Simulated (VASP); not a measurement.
# InAs (R3m) in VASP: notebook, part 2 of 2

VASP 6.6.1.

## Step 3: Single point, PBEsol (strained cell)

INCAR reads:

```
SYSTEM = InAs
PREC     = Accurate       ! precision mode
ENCUT    = 500            ! plane-wave cutoff, eV
EDIFF    = 1E-6           ! SCF threshold, eV
ISMEAR   = 0              ! smearing method
SIGMA    = 0.1            ! smearing width, eV
LREAL    = .False.        ! projectors in reciprocal space
LASPH    = .True.         ! aspherical terms in the spheres
NELM     = 120            ! most SCF steps
ALGO     = Normal         ! electronic algorithm
ISIF     = 2              ! what is computed and relaxed
LWAVE    = .False.        ! write WAVECAR
LCHARG   = .False.        ! write CHGCAR
GGA      = PS             ! functional
NBANDS   = 16             ! bands
GGA_COMPAT= .False.
```

KPOINTS reads:

```
regular mesh
0
Gamma
  12 12 12
  0 0 0
```

POSCAR reads:

```
InAs
1.0
    0.0500626997      3.0795303201      3.0795303201
    3.0795303201      0.0500626997      3.0795303201
    3.0795303201      3.0795303201      0.0500626997
In As
1 1
Direct
    0.0012721721      0.0012721721      0.0012721721
    0.2487278279      0.2487278279      0.2487278279
```

Potentials or basis: VASP PAW PBE potentials, release 64 (In_d, As).

Run with:

```sh
> cat potpaw_PBE.64/In_d/POTCAR potpaw_PBE.64/As/POTCAR > POTCAR
> mpirun -np 1 vasp_std > vasp.out
```

OUTCAR:

```text
SYSTEM = InAs
   PREC = Accurate
   ENCUT = 500
   EDIFF = 1E-6
   ISMEAR = 0
   LREAL = .False.
   LASPH = .True.
   NELM = 120
   ISIF = 2
   GGA = PS

 ion  position               nearest neighbor table
   1  0.001  0.001  0.001-   2 2.64   2 2.64   2 2.64   2 2.66
   2  0.249  0.249  0.249-   1 2.64   1 2.64   1 2.64   1 2.66

  LATTYP: Found a trigonal (rhomboedric) cell.
 ALAT       =     4.3554012741
 COS(alpha) =     0.5161883939

  Lattice vectors:

 A1 = (   0.0500626997,   3.0795303201,   3.0795303201)
 A2 = (   3.0795303201,   0.0500626997,   3.0795303201)
 A3 = (   3.0795303201,   3.0795303201,   0.0500626997)

Analysis of symmetry for initial positions (statically):
=====================================================================
 Subroutine PRICEL returns:
 Original cell was already a primitive cell.

 Routine SETGRP: Setting up the symmetry group for a
 trigonal (rhombohedral) supercell.

 Subroutine GETGRP returns: Found  6 space group operations
 (whereof  6 operations were pure point group operations)
 out of a pool of 12 trial point group operations.

The static configuration has the point symmetry C_3v.

Analysis of symmetry for dynamics (positions and initial velocities):
=====================================================================
 Subroutine PRICEL returns:
 Original cell was already a primitive cell.

 Routine SETGRP: Setting up the symmetry group for a
 trigonal (rhombohedral) supercell.

 Subroutine GETGRP returns: Found  6 space group operations
 (whereof  6 operations were pure point group operations)
 out of a pool of 12 trial point group operations.

The dynamic configuration has the point symmetry C_3v.

 Subroutine INISYM returns: Found  6 space group operations
 (whereof  6 operations are pure point group operations),
 and found     1 'primitive' translations

----------------------------------------------------------------------------------------

                                     Primitive cell

  volume of cell :      56.9853

  direct lattice vectors                    reciprocal lattice vectors
     0.050062700  3.079530320  3.079530320    -0.166376224  0.163714778  0.163714778
     3.079530320  0.050062700  3.079530320     0.163714778 -0.166376224  0.163714778
     3.079530320  3.079530320  0.050062700     0.163714778  0.163714778 -0.166376224

  length of vectors
     4.355401274  4.355401274  4.355401274     0.285107181  0.285107181  0.285107181

  position of ions in fractional coordinates (direct lattice)
     0.001272172  0.001272172  0.001272172
     0.248727828  0.248727828  0.248727828

  ion indices of the primitive-cell ions
   primitive index   ion index
                 1           1
                 2           2

----------------------------------------------------------------------------------------

 KPOINTS: regular mesh

Automatic generation of k-mesh.
 Grid dimensions read from file:
 generate k-points for:   12   12   12

 Generating k-lattice:

  Cartesian coordinates                     Fractional coordinates (reciprocal lattice)
    -0.013864685  0.013642898  0.013642898     0.083333333  0.000000000 -0.000000000
     0.013642898 -0.013864685  0.013642898     0.000000000  0.083333333 -0.000000000
     0.013642898  0.013642898 -0.013864685     0.000000000  0.000000000  0.083333333

  Length of vectors
     0.023758932  0.023758932  0.023758932

  Shift w.r.t. Gamma in fractional coordinates (k-lattice)
     0.000000000  0.000000000  0.000000000

 Subroutine IBZKPT returns following result:
 ===========================================

 Found    189 irreducible k-points:

 Following reciprocal coordinates:
            Coordinates               Weight
  0.000000  0.000000  0.000000      1.000000
  0.083333  0.000000 -0.000000      6.000000
  0.166667  0.000000  0.000000      6.000000
  0.250000  0.000000 -0.000000      6.000000
  0.333333 -0.000000 -0.000000      6.000000
  0.416667  0.000000 -0.000000      6.000000
[... 16 lines left out ...]
  0.500000  0.166667  0.000000     12.000000
 -0.416667  0.166667  0.000000     12.000000
 [... further k-points ...]
   k-points           NKPTS =    189   k-points in BZ     NKDIM =    189   number of bands    NBANDS=     16
   number of dos      NEDOS =    301   number of ions     NIONS =      2
   total plane-waves  NPLWV =  32768
   dimension x,y,z NGX =    32 NGY =   32 NGZ =   32
   dimension x,y,z NGXF=    64 NGYF=   64 NGZF=   64
   ions per type =               1   1
   NGX,Y,Z   is equivalent  to a cutoff of  12.21, 12.21, 12.21 a.u.
   NGXF,Y,Z  is equivalent  to a cutoff of  24.43, 24.43, 24.43 a.u.
 SYSTEM =  InAs
   PREC   = accura    normal or accurate (medium, high low for compatibility)
   ISTART =      0    job   : 0-new  1-cont  2-samecut
   ICHARG =      2    charge: 1-file 2-atom 10-const
   ISPIN  =      1    spin polarized calculation?
   LNONCOLLINEAR =      F non collinear calculations
   LSORBIT =      F    spin-orbit coupling
   LASPH  =      T    aspherical Exc in radial PAW
   ENCUT  =  500.0 eV  36.75 Ry    6.06 a.u.   7.94  7.94  7.94*2*pi/ulx,y,z
   NELM   =    120;   NELMIN=  2; NELMDL= -5     # of ELM steps
   EDIFF  = 0.1E-05   stopping-criterion for ELM
   LREAL  =      F    real-space projection
[... 7 lines left out ...]
   TEBEG  =    0.0;   TEEND  =   0.0 temperature during run
   PSTRESS=    0.0 pullay stress
   NELECT =      18.0000    total number of electrons
   NUPDOWN=      -1.0000    fix difference up-down
   EMIN   =  10.00;   EMAX   =-10.00  energy-range for DOS
   EFERMI =   0.00;   METHOD = LEGACY
   ISMEAR =     0;   SIGMA  =   0.10  broadening in eV -4-tet -1-fermi 0-gaus
   EFERMI_NEDOS =   21; number of points for ismear=-14 and -15
   IALGO  =     38    algorithm
   IMIX   =      4    mixing-type and parameters
     AMIX     =   0.40;   BMIX     =  1.00
     AMIX_MAG =   1.60;   BMIX_MAG =  1.00
  volume/ion in A,a.u.               =      28.49       192.28
  Fermi-wavevector in a.u.,A,eV,Ry     =   1.114923  2.106898 16.912753  1.243052
  Thomas-Fermi vector in A             =   2.251522
   LORBIT       =      0    0 simple, 1 ext, 2 COOP (PROOUT), +10 PAW based schemes
   GGA     = PS    functional components
   LHFCALC =     F    Hartree Fock is set to
   AEXX    =    0.0000 exact exchange contribution
   IVDW    =     0    specifies the selected vdW correction
   LEPSILON=     F    determine dielectric tensor
   LRPA    =     F    only Hartree local field effects (RPA)
 non-spin polarized calculation
 Gauss-broadening in eV      SIGMA  =   0.10
  energy-cutoff  :      500.00
  volume of cell :       56.99
 maximum number of plane-waves:      1466
   NGX = 15   NGY = 15   NGZ = 15

 number of electron      17.9999995 magnetization

 Free energy of the ion-electron system (eV)
  ---------------------------------------------------
  ext. energy  EPLUGINS =         0.00000000
  ---------------------------------------------------
  free energy    TOTEN  =        -8.48493466 eV

  energy without entropy =       -8.48479454  energy(sigma->0) =       -8.48486460

 E-fermi :   4.1674     XC(G=0):  -9.1531

 val. band max:        4.1242712347   @ k =   0.0000   0.0000   0.0000
 cond. band min:       4.7488305134   @ k =   0.0833   0.0000  -0.0000
 fundamental gap:      0.6245592787
 Fermi energy:         4.1673631891

 k-point     1 :       0.0000    0.0000    0.0000
  band No.  band energies     occupation
      1     -10.2020      2.00000
      2     -10.2020      2.00000
      3     -10.2006      2.00000
      4     -10.0861      2.00000
      5     -10.0861      2.00000
      6      -7.6261      2.00000
[... 8 lines left out ...]
     15      13.6594      0.00000
     16      13.6594      0.00000

 k-point     2 :       0.0833    0.0000   -0.0000
  band No.  band energies     occupation
      1     -10.2107      2.00000
      2     -10.1995      2.00000
      3     -10.1982      2.00000
      4     -10.0862      2.00000
      5     -10.0860      2.00000
      6      -7.5558      2.00000
[... 8 lines left out ...]
     15      13.0215      0.00000
     16      13.0971      0.00000
[... 387 lines left out ...]
      5     -10.0768      2.00000
      6      -6.1127      2.00000
[... 8 lines left out ...]
     15      14.2387      0.00000
     16      14.6770      0.00000

 k-point    24 :      -0.4167    0.1667    0.0000
  band No.  band energies     occupation
      1     -10.3262      2.00000
      2     -10.1677      2.00000
      3     -10.1600      2.00000
      4     -10.0845      2.00000
      5     -10.0806      2.00000
      6      -6.0673      2.00000
[... 8 lines left out ...]
     15      13.5243      0.00000
     16      14.0781      0.00000

 [... further k-points ...]

------------------------ aborting loop because EDIFF is reached ----------------------------------------

  FORCE on cell =-STRESS in cart. coord.  units (eV):
  Direction    XX          YY          ZZ          XY          YZ          ZX
  --------------------------------------------------------------------------------------
  -------------------------------------------------------------------------------------
  Total       -0.1766455     -0.1766455     -0.1766455     -0.2110413     -0.2110413     -0.2110413
  in kB       -4.9664978     -4.9664978     -4.9664978     -5.9335558     -5.9335558     -5.9335558
  external PRESSURE =      -4.9664978 kB  Pullay stress =       0.0000000 kB

 VOLUME and BASIS-vectors are now :
 -----------------------------------------------------------------------------
  energy-cutoff  :      500.00
  volume of cell :       56.99
      direct lattice vectors                 reciprocal lattice vectors
     0.050062700  3.079530320  3.079530320    -0.166376224  0.163714778  0.163714778
     3.079530320  0.050062700  3.079530320     0.163714778 -0.166376224  0.163714778
     3.079530320  3.079530320  0.050062700     0.163714778  0.163714778 -0.166376224

 POSITION                                       TOTAL-FORCE (eV/Angst)
 -----------------------------------------------------------------------------------
      0.00790      0.00790      0.00790         0.001556      0.001556      0.001556
      1.54438      1.54438      1.54438        -0.001556     -0.001556     -0.001556
 -----------------------------------------------------------------------------------
    total drift:                                0.000074      0.000074      0.000074

  FREE ENERGIE OF THE ION-ELECTRON SYSTEM (eV)
  ---------------------------------------------------
  free  energy   TOTEN  =        -8.4849346649 eV

  energy  without entropy=       -8.4847945423  energy(sigma->0) =       -8.48486460
```

Run time: 2.1 min. Hardware: 1 thread of Intel Xeon Platinum 8259CL at 2.50GHz (Skylake/Cascade Lake), shared host; peak memory 0.3 GiB.

What came out:

* Free energy: -8.4849 eV
* Pressure: -0.5 GPa
* Band gap on the k mesh: zero (filled and empty bands touch)

Forces on the atoms (eV/Å):
```
In   0.002  0.002  0.002
As  -0.002 -0.002 -0.002
```

Stress tensor (GPa, compression positive):
```
-0.50 -0.59 -0.59
-0.59 -0.50 -0.59
-0.59 -0.59 -0.50
```

Caveat: the cell differs from its parent crystal (strained cell); semilocal functionals underestimate gaps, so a narrow gap can read as zero; the PAW data sets were made with another functional, which shifts forces and pressure a little; spin-orbit coupling is left out, which moves the levels of the heavy elements.
